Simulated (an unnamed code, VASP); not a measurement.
**AgBr: VASP beside the unnamed code**

```
Ag Br
1.0
     0.00000    2.90990    2.90990
     2.90990    0.00000    2.90990
     2.90990    2.90990    0.00000
Ag Br
1 1
Direct
  0.50000 0.50000 0.50000
  0.00000 0.00000 0.00000
```

Change from the starting cell: volume scaled by 1.025.

Alike in both runs: task single point; functional PBE; k mesh 7 × 7 × 7; occupations fermi-dirac, width 0.02 eV; no spin polarisation.

|  | VASP | unnamed code |
| --- | --- | --- |
| version | VASP 6.6.1 | unnamed code |
| potentials or method | VASP PAW PBE potentials, release 64 (Ag, Br), cutoff 500 eV | all-electron LAPW, scalar-relativistic |

|  | VASP | unnamed code | unnamed code less VASP |
| --- | --- | --- | --- |
| gap on the k mesh at the Fermi level (eV) | 0.75 | 0.75 | +0.002 |
| pressure (GPa) | 0.4 | 0.4 | +0.04 |

The unnamed code ran all-electron here, and VASP with PAW potentials.

Run times:

- unnamed code: 6.6 s of wall time on 1 thread of an Arm Neoverse V1, started by `dft run input.yaml --threads 1 --pin off --max-ram 2048MiB --backend cpu --events-out ev --progress --plain --runs-dir out`.

Each time is that of a single run on a shared host, so it is rough. A run may also have computed things that aren't shown. The unnamed code was a development build. These times show the scale of the cost.
